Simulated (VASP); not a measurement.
# SiC (P6_3mc) in VASP: relaxation of the atoms with PBE

Aim: the relaxation of the atoms of SiC with PBE.

Everything below comes from runs of VASP 6.6.1. Logs are shortened: lines on timing, memory, paths and dates and some standing lists are left out, and cuts for length are marked.

## (1) The cell of the first run

The structure is hexagonal, space group P6_3mc (No. 186). The conventional cell has a = 3.116 Å, b = 3.116 Å, c = 5.114 Å, α = 90.00°, β = 90.00°, γ = 120.00°. Si (site symmetry 3m) has 4 C at 1.91 to 1.92 Å within 2.5 Å. Within 2.5 Å of C (site symmetry 3m) lie 4 Si at 1.91 to 1.92 Å.

## (2) Relaxation of the atoms, PBE (10.75 Å³/atom)

INCAR

```
SYSTEM = SiC
  PREC = Accurate
  ENCUT = 520
  EDIFF = 1E-6
  ISMEAR = -1
  SIGMA = 0.02
  LREAL = .False.
  LASPH = .True.
  NELM = 80
  ALGO = Normal
  ISIF = 2
  LWAVE = .False.
  LCHARG = .False.
  GGA = PE
  IBRION = 2
  NSW = 80
  EDIFFG = -0.02
```

KPOINTS

```
regular mesh
0
Gamma
  16 16 9
  0 0 0
```

POSCAR

```
SiC
1.0
    3.1164783261      0.0000000000      0.0000000000
   -1.5582391631      2.6989494008      0.0000000000
    0.0000000000      0.0000000000      5.1144286705
Si C
2 2
Direct
    0.3333333333      0.6666666667      0.0044955126
    0.6666666667      0.3333333333      0.5044955126
    0.3333333333      0.6666666667      0.3805044874
    0.6666666667      0.3333333333      0.8805044874
```

Potentials or basis: VASP PAW PBE potentials, release 64 (Si, C).

Command:

```sh
> cat potpaw_PBE.64/Si/POTCAR potpaw_PBE.64/C/POTCAR > POTCAR
> mpirun -np 1 vasp_std > vasp.out
```

OUTCAR:

```text
SYSTEM = SiC
   PREC = Accurate
   ENCUT = 520
   EDIFF = 1E-6
   ISMEAR = -1
   LREAL = .False.
   LASPH = .True.
   NELM = 80
   ISIF = 2
   GGA = PE
   IBRION = 2
   NSW = 80
   EDIFFG = -0.02

 ion  position               nearest neighbor table
   1  0.333  0.667  0.004-   4 1.91   4 1.91   4 1.91   3 1.92   2 3.13   2 3.13   2 3.13   2 3.13
                             2 3.13   2 3.13
   2  0.667  0.333  0.504-   3 1.91   3 1.91   3 1.91   4 1.92   1 3.13   1 3.13   1 3.13   1 3.13
                             1 3.13   1 3.13
   3  0.333  0.667  0.381-   2 1.91   2 1.91   2 1.91   1 1.92
   4  0.667  0.333  0.881-   1 1.91   1 1.91   1 1.91   2 1.92

  LATTYP: Found a hexagonal cell.
 ALAT       =     3.1164783261
 C/A-ratio  =     1.6410923277

  Lattice vectors:

 A1 = (   3.1164783261,   0.0000000000,   0.0000000000)
 A2 = (  -1.5582391631,   2.6989494008,   0.0000000000)
 A3 = (   0.0000000000,   0.0000000000,   5.1144286705)

Analysis of symmetry for initial positions (statically):
=====================================================================
 Subroutine PRICEL returns:
 Original cell was already a primitive cell.

 Routine SETGRP: Setting up the symmetry group for a
 hexagonal supercell.

 Subroutine GETGRP returns: Found 12 space group operations
 (whereof  6 operations were pure point group operations)
 out of a pool of 24 trial point group operations.

The static configuration has the point symmetry C_3v.
 The point group associated with its full space group is C_6v.

Analysis of symmetry for dynamics (positions and initial velocities):
=====================================================================
 Subroutine PRICEL returns:
 Original cell was already a primitive cell.

 Routine SETGRP: Setting up the symmetry group for a
 hexagonal supercell.

 Subroutine GETGRP returns: Found 12 space group operations
 (whereof  6 operations were pure point group operations)
 out of a pool of 24 trial point group operations.

The dynamic configuration has the point symmetry C_3v.
 The point group associated with its full space group is C_6v.

 Subroutine INISYM returns: Found 12 space group operations
 (whereof  6 operations are pure point group operations),
 and found     1 'primitive' translations

----------------------------------------------------------------------------------------

                                     Primitive cell

  volume of cell :      43.0186

  direct lattice vectors                    reciprocal lattice vectors
[... 101 lines left out ...]
   PSTRESS=    0.0 pullay stress
   NELECT =      16.0000    total number of electrons
   NUPDOWN=      -1.0000    fix difference up-down
   EMIN   =  10.00;   EMAX   =-10.00  energy-range for DOS
   EFERMI =   0.00;   METHOD = LEGACY
   ISMEAR =    -1;   SIGMA  =   0.02  broadening in eV -4-tet -1-fermi 0-gaus
   EFERMI_NEDOS =   21; number of points for ismear=-14 and -15
   IALGO  =     38    algorithm
   IMIX   =      4    mixing-type and parameters
     AMIX     =   0.40;   BMIX     =  1.00
     AMIX_MAG =   1.60;   BMIX_MAG =  1.00
  volume/ion in A,a.u.               =      10.75        72.58
  Fermi-wavevector in a.u.,A,eV,Ry     =   1.177324  2.224821 18.858938  1.386093
  Thomas-Fermi vector in A             =   2.313673
   LORBIT       =      0    0 simple, 1 ext, 2 COOP (PROOUT), +10 PAW based schemes
   GGA     = PE    functional components
   LHFCALC =     F    Hartree Fock is set to
   AEXX    =    0.0000 exact exchange contribution
   IVDW    =     0    specifies the selected vdW correction
   LEPSILON=     F    determine dielectric tensor
   LRPA    =     F    only Hartree local field effects (RPA)
 conjugate gradient relaxation of ions
 non-spin polarized calculation
  energy-cutoff  :      520.00
  volume of cell :       43.02
 maximum number of plane-waves:      1183
 NGX is ok and might be reduce to    24

 number of electron      16.0000001 magnetization

 Free energy of the ion-electron system (eV)
  ---------------------------------------------------
  ext. energy  EPLUGINS =         0.00000000
  ---------------------------------------------------
  free energy    TOTEN  =       -30.09483257 eV

  energy without entropy =      -30.09483257  energy(sigma->0) =      -30.09483257

 E-fermi :   8.1895     XC(G=0): -11.1799

 val. band max:        7.8174752896   @ k =   0.0000   0.0000   0.0000
 cond. band min:      10.2272830968   @ k =   0.3125   0.3125   0.0000
 fundamental gap:      2.4098078072
 Fermi energy:         8.1895148228

 k-point     1 :       0.0000    0.0000    0.0000
  band No.  band energies     occupation
      1      -7.4389      2.00000
      2      -4.0173      2.00000
      3      -0.6521      2.00000
      4       6.5206      2.00000
      5       6.5206      2.00000
      6       7.7161      2.00000
      7       7.8175      2.00000
      8       7.8175      2.00000
      9      12.2967      0.00000
     10      13.6103      0.00000
     11      14.2569      0.00000
     12      14.2569      0.00000
[... 331 lines left out ...]
 k-point    24 :       0.2500    0.1875    0.0000
  band No.  band energies     occupation
      1      -5.1480      2.00000
      2      -2.4646      2.00000
      3       0.6651      2.00000
      4       2.1591      2.00000
      5       2.6772      2.00000
      6       3.7827      2.00000
      7       5.5733      2.00000
      8       5.7433      2.00000
      9      11.6656      0.00000
     10      13.6445      0.00000
     11      15.0716      0.00000
     12      15.4886      0.00000

 [... further k-points ...]
[... 5 lines left out ...]
  --------------------------------------------------------------------------------------
  -------------------------------------------------------------------------------------
  Total       -1.3109293     -1.3109293     -1.2926725      0.0000000      0.0000000      0.0000000
  in kB      -48.8240571    -48.8240571    -48.1441055      0.0000000      0.0000000      0.0000000
  external PRESSURE =     -48.5974066 kB  Pullay stress =       0.0000000 kB

 VOLUME and BASIS-vectors are now :
 -----------------------------------------------------------------------------
  energy-cutoff  :      520.00
  volume of cell :       43.02
      direct lattice vectors                 reciprocal lattice vectors
     3.116478326  0.000000000  0.000000000     0.320875005  0.185257271  0.000000000
    -1.558239163  2.698949401  0.000000000     0.000000000  0.370514542  0.000000000
     0.000000000  0.000000000  5.114428670     0.000000000  0.000000000  0.195525261

 POSITION                                       TOTAL-FORCE (eV/Angst)
 -----------------------------------------------------------------------------------
     -0.00000      1.79930      0.02299         0.000000      0.000000      0.010300
      1.55824      0.89965      2.58021        -0.000000      0.000000      0.010300
     -0.00000      1.79930      1.94606        -0.000000      0.000000     -0.010300
      1.55824      0.89965      4.50328         0.000000     -0.000000     -0.010300
 -----------------------------------------------------------------------------------
    total drift:                               -0.000000      0.000000      0.000326

  FREE ENERGIE OF THE ION-ELECTRON SYSTEM (eV)
  ---------------------------------------------------
  free  energy   TOTEN  =       -30.0948325660 eV

  energy  without entropy=      -30.0948325660  energy(sigma->0) =      -30.09483257

 reached required accuracy - stopping structural energy minimisation
```

CONTCAR:

```text
SiC
   1.00000000000000
     3.1164783261000002    0.0000000000000000    0.0000000000000000
    -1.5582391631000001    2.6989494008000001    0.0000000000000000
     0.0000000000000000    0.0000000000000000    5.1144286704999997
  Si              C
     2     2
Direct
     0.3333333332999970    0.6666666667000030    0.0044955126000019
     0.6666666667000030    0.3333333332999970    0.5044955126000019
     0.3333333332999970    0.6666666667000030    0.3805044874000032
     0.6666666667000030    0.3333333332999970    0.8805044874000032

  0.00000000E+00  0.00000000E+00  0.00000000E+00
  0.00000000E+00  0.00000000E+00  0.00000000E+00
  0.00000000E+00  0.00000000E+00  0.00000000E+00
  0.00000000E+00  0.00000000E+00  0.00000000E+00
```

Run time: 20 s. Hardware: 1 thread of Intel Xeon 6975P-C (Granite Rapids), shared host; peak memory 0.2 GiB.

What came out:

```yaml
Free_energy: -30.0948 eV
Pressure_after_relaxing: -4.9 GPa
Largest_force_after_relaxing: 0.010 eV/Å
Band_gap_on_the_k_mesh: 2.41 eV (least direct gap 3.90 eV)
```

Forces on the atoms (eV/Å):
```
Si   0.000  0.000  0.010
Si   0.000  0.000  0.010
C    0.000  0.000 -0.010
C    0.000  0.000 -0.010
```

Final structure:
```cif
data_structure
_symmetry_space_group_name_H-M 'P 1'
_symmetry_Int_Tables_number 1
_cell_length_a 3.1165
_cell_length_b 3.1165
_cell_length_c 5.1144
_cell_angle_alpha 90.000
_cell_angle_beta 90.000
_cell_angle_gamma 120.000
_cell_volume 43.02
loop_
_atom_site_label
_atom_site_type_symbol
_atom_site_fract_x
_atom_site_fract_y
_atom_site_fract_z
_atom_site_occupancy
Si1 Si 0.33333 0.66667 0.00450 1
Si2 Si 0.66667 0.33333 0.50450 1
C1 C 0.33333 0.66667 0.38050 1
C2 C 0.66667 0.33333 0.88050 1
```

Levels at points of the mesh, in eV from the valence-band top:
| k point | band 5 | band 6 | band 7 | band 8 | band 9 | band 10 | band 11 | band 12 |
| --- | --- | --- | --- | --- | --- | --- | --- | --- |
| (0.00, 0.00, 0.00) | -1.30 | -0.10 | 0.00 | 0.00 | 4.48 | 5.79 | 6.44 | 6.44 |
| (0.50, 0.00, 0.00) | -5.29 | -3.24 | -3.17 | -1.18 | 2.71 | 4.19 | 6.58 | 6.98 |

Caveat: the relaxation stopped at its first step, so nothing moved. A k mesh can miss the band edges.
